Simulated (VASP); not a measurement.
# CaH4 (I4/mmm) in VASP: single point with PBE

Aim: the single point of CaH4 with PBE.

All numbers are computed with VASP 6.6.1; they aren't measurements. Logs are shortened: lines on timing, memory, paths and dates and some standing lists are left out, and cuts for length are marked.

## Step 1: The cell of the first run

Symmetry: I4/mmm, No. 139, tetragonal system. Conventional cell: a = 3.345 Å, b = 3.345 Å, c = 5.516 Å, α = 90.00°, β = 90.00°, γ = 90.00°. Within 2.8 Å of Ca (site symmetry 4/mmm) lie 18 H at 2.08 to 2.46 Å. Within 2.4 Å of H (site symmetry -4m2) lie 8 H at 1.81 to 2.37 Å and 4 Ca at 2.17 Å. Within 1.9 Å of H (site symmetry 4mm) lie 5 H at 1.35 to 1.81 Å.

## Step 2: Single point, PBE

INCAR

```
PREC     = Accurate       # precision mode
ENCUT    = 500            # plane-wave cutoff, eV
EDIFF    = 1E-6           # SCF threshold, eV
ISMEAR   = 0              # smearing method
SIGMA    = 0.03           # smearing width, eV
LREAL    = False          # projectors in reciprocal space
LASPH    = True           # aspherical terms in the spheres
NELM     = 120            # most SCF steps
ALGO     = Normal         # electronic algorithm
ISIF     = 2              # what is computed and relaxed
LWAVE    = False          # write WAVECAR
LCHARG   = False          # write CHGCAR
GGA      = PE             # functional
NBANDS   = 15             # bands
GGA_COMPAT= False
```

KPOINTS

```
regular mesh
0
Gamma
  10 10 10
```

POSCAR

```
CaH4
1.0
   -1.6726303511      1.6726303511      2.7579849413
    1.6726303511     -1.6726303511      2.7579849413
    1.6726303511      1.6726303511     -2.7579849413
Ca H
1 4
Direct
    0.0000000000      0.0000000000      0.0000000000
    0.7500000000      0.2500000000      0.5000000000
    0.2500000000      0.7500000000      0.5000000000
    0.3776259385      0.3776259385      0.0000000000
    0.6223740615      0.6223740615      0.0000000000
```

Potentials or basis: VASP PAW PBE potentials, release 64 (Ca_sv, H).

Started as:

```
> cat potpaw_PBE.64/Ca_sv/POTCAR potpaw_PBE.64/H/POTCAR > POTCAR
> mpirun -np 1 vasp_std > vasp.out
```

OUTCAR:

```text
PREC = Accurate
   ENCUT = 500
   EDIFF = 1E-6
   ISMEAR = 0
   LREAL = False
   LASPH = True
   NELM = 120
   ISIF = 2
   GGA = PE

 ion  position               nearest neighbor table
   1  0.000  0.000  0.000-
   2  0.750  0.250  0.500-
   3  0.250  0.750  0.500-
   4  0.378  0.378  0.000-
   5  0.622  0.622  0.000-

  LATTYP: Found a body centered tetragonal cell.
 ALAT       =     3.3452607022
 C/A-ratio  =     1.6488908858

  Lattice vectors:

 A1 = (  -1.6726303511,   1.6726303511,   2.7579849413)
 A2 = (   1.6726303511,  -1.6726303511,   2.7579849413)
 A3 = (   1.6726303511,   1.6726303511,  -2.7579849413)

Analysis of symmetry for initial positions (statically):
=====================================================================
 Subroutine PRICEL returns:
 Original cell was already a primitive cell.

 Routine SETGRP: Setting up the symmetry group for a
 body centered tetragonal supercell.

 Subroutine GETGRP returns: Found 16 space group operations
 (whereof 16 operations were pure point group operations)
 out of a pool of 16 trial point group operations.

The static configuration has the point symmetry D_4h.

Analysis of symmetry for dynamics (positions and initial velocities):
=====================================================================
 Subroutine PRICEL returns:
 Original cell was already a primitive cell.

 Routine SETGRP: Setting up the symmetry group for a
 body centered tetragonal supercell.

 Subroutine GETGRP returns: Found 16 space group operations
 (whereof 16 operations were pure point group operations)
 out of a pool of 16 trial point group operations.

The dynamic configuration has the point symmetry D_4h.

 Subroutine INISYM returns: Found 16 space group operations
 (whereof 16 operations are pure point group operations),
 and found     1 'primitive' translations

----------------------------------------------------------------------------------------

                                     Primitive cell

  volume of cell :      30.8640

  direct lattice vectors                    reciprocal lattice vectors
    -1.672630351  1.672630351  2.757984941     0.000000000  0.298930364  0.181291780
     1.672630351 -1.672630351  2.757984941     0.298930364  0.000000000  0.181291780
     1.672630351  1.672630351 -2.757984941     0.298930364  0.298930364  0.000000000
[... 102 lines left out ...]
   NUPDOWN=      -1.0000    fix difference up-down
   EMIN   =  10.00;   EMAX   =-10.00  energy-range for DOS
   EFERMI =   0.00;   METHOD = LEGACY
   ISMEAR =     0;   SIGMA  =   0.03  broadening in eV -4-tet -1-fermi 0-gaus
   EFERMI_NEDOS =   21; number of points for ismear=-14 and -15
   IALGO  =     38    algorithm
   IMIX   =      4    mixing-type and parameters
     AMIX     =   0.40;   BMIX     =  1.00
     AMIX_MAG =   1.60;   BMIX_MAG =  1.00
  volume/ion in A,a.u.               =       6.17        41.66
  Fermi-wavevector in a.u.,A,eV,Ry     =   1.257864  2.377018 21.527423  1.582221
  Thomas-Fermi vector in A             =   2.391502
   LORBIT       =      0    0 simple, 1 ext, 2 COOP (PROOUT), +10 PAW based schemes
   GGA     = PE    functional components
   LHFCALC =     F    Hartree Fock is set to
   AEXX    =    0.0000 exact exchange contribution
   IVDW    =     0    specifies the selected vdW correction
   LEPSILON=     F    determine dielectric tensor
   LRPA    =     F    only Hartree local field effects (RPA)
 non-spin polarized calculation
 Gauss-broadening in eV      SIGMA  =   0.03
  energy-cutoff  :      500.00
  volume of cell :       30.86
 maximum number of plane-waves:       797
   NGX = 13   NGY = 13   NGZ = 13

 number of electron      14.0000000 magnetization

 Free energy of the ion-electron system (eV)
  ---------------------------------------------------
  ext. energy  EPLUGINS =         0.00000000
  ---------------------------------------------------
  free energy    TOTEN  =       -14.58523660 eV

  energy without entropy =      -14.58499871  energy(sigma->0) =      -14.58511765

 E-fermi :   3.8205     XC(G=0): -10.7394

 val. band max:        3.8123523101   @ k =   0.5000  -0.0000   0.0000
 cond. band min:       3.8533953605   @ k =   0.4000   0.2000   0.1000
 fundamental gap:      0.0410430504
 Fermi energy:         3.8204846735

 k-point     1 :       0.0000    0.0000    0.0000
  band No.  band energies     occupation
      1     -35.5824      2.00000
      2     -16.5333      2.00000
      3     -16.4308      2.00000
      4     -16.4308      2.00000
      5      -6.5241      2.00000
      6       4.2060      0.00000
      7       5.7421      0.00000
      8       6.0390      0.00000
      9       6.8228      0.00000
     10       7.2872      0.00000
     11       7.2872      0.00000
     12       8.4846      0.00000
     13      10.1231      0.00000
     14      16.2151      0.00000
[... 401 lines left out ...]
      2     -16.9507      2.00000
      3     -16.7970      2.00000
      4     -16.6455      2.00000
      5      -2.6625      2.00000
      6      -0.9636      2.00000
      7       0.8586      2.00000
      8       4.7538      0.00000
      9       8.7252      0.00000
     10       9.8373      0.00000
     11      11.6671      0.00000
     12      11.8230      0.00000
     13      12.1966      0.00000
     14      12.8722      0.00000
     15      17.0499      0.00000

 [... further k-points ...]

------------------------ aborting loop because EDIFF is reached ----------------------------------------

  FORCE on cell =-STRESS in cart. coord.  units (eV):
  Direction    XX          YY          ZZ          XY          YZ          ZX
  --------------------------------------------------------------------------------------
  -------------------------------------------------------------------------------------
  Total        2.9210331      2.9210331      3.8388025      0.0000000      0.0000000      0.0000000
  in kB      151.6335272    151.6335272    199.2757818      0.0000000      0.0000000      0.0000000
  external PRESSURE =     167.5142787 kB  Pullay stress =       0.0000000 kB

 VOLUME and BASIS-vectors are now :
 -----------------------------------------------------------------------------
  energy-cutoff  :      500.00
  volume of cell :       30.86
      direct lattice vectors                 reciprocal lattice vectors
    -1.672630351  1.672630351  2.757984941     0.000000000  0.298930364  0.181291780
     1.672630351 -1.672630351  2.757984941     0.298930364  0.000000000  0.181291780
     1.672630351  1.672630351 -2.757984941     0.298930364  0.298930364  0.000000000

 POSITION                                       TOTAL-FORCE (eV/Angst)
 -----------------------------------------------------------------------------------
      0.00000      0.00000      0.00000         0.000000      0.000000     -0.000000
      0.00000      1.67263      1.37899         0.000000      0.000000     -0.000000
      1.67263      0.00000      1.37899         0.000000      0.000000     -0.000000
      0.00000      0.00000      2.08297        -0.000000     -0.000000      1.979333
      0.00000      0.00000      3.43300         0.000000      0.000000     -1.979333
 -----------------------------------------------------------------------------------
    total drift:                               -0.000000     -0.000000     -0.000000

  FREE ENERGIE OF THE ION-ELECTRON SYSTEM (eV)
  ---------------------------------------------------
  free  energy   TOTEN  =       -14.5852366028 eV

  energy  without entropy=      -14.5849987054  energy(sigma->0) =      -14.58511765
```

stdout:

```text
POSCAR found type information on POSCAR CaH
 POSCAR found :  2 types and       5 ions
 scaLAPACK will be used
 LDA part: xc-table for (Slater+PW92), standard interpolation
 POSCAR, INCAR and KPOINTS ok, starting setup
 FFT: planning ... GRIDC
 FFT: planning ... GRID_SOFT
 FFT: planning ... GRID
 WAVECAR not read
 entering main loop
```

It took 54 s on 1 thread of Intel Xeon 8481C, shared host; peak memory 0.19 GiB.

What came out:

* Free energy: -14.5852 eV
* Pressure: 16.8 GPa
* Largest force: 1.979 eV/Å
* Band gap on the k mesh: zero (bands 7 and 8 overlap by 3.13 eV)

Forces in eV/Å, atoms in the order of the input:
```
Ca   0.000  0.000  0.000
H    0.000  0.000  0.000
H    0.000  0.000  0.000
H    0.000  0.000  1.979
H    0.000  0.000 -1.979
```

Stress tensor (GPa, compression positive):
```
15.16  0.00  0.00
 0.00 15.16  0.00
 0.00  0.00 19.93
```

Levels at points of the mesh, in eV from the Fermi level:
```tsv
k point	band 5	band 6	band 7	band 8	band 9	band 10
(0.00, 0.00, 0.00)	-10.34	0.39	1.92	2.22	3.00	3.47
(0.50, 0.00, 0.00)	-6.63	-5.89	-0.01	0.63	3.53	5.80
(0.50, 0.50, 0.00)	-6.84	-4.12	-3.09	0.19	5.86	6.21
(0.50, 0.50, 0.50)	-6.64	-5.82	-2.75	6.93	6.93	6.97
```

Caveat: the cell stands under pressure; forces of over 1 eV/Å act on the atoms, so gaps and moduli don't describe the material at rest.

The gap in the log of VASP goes by the Fermi energy; the results here count the filled bands.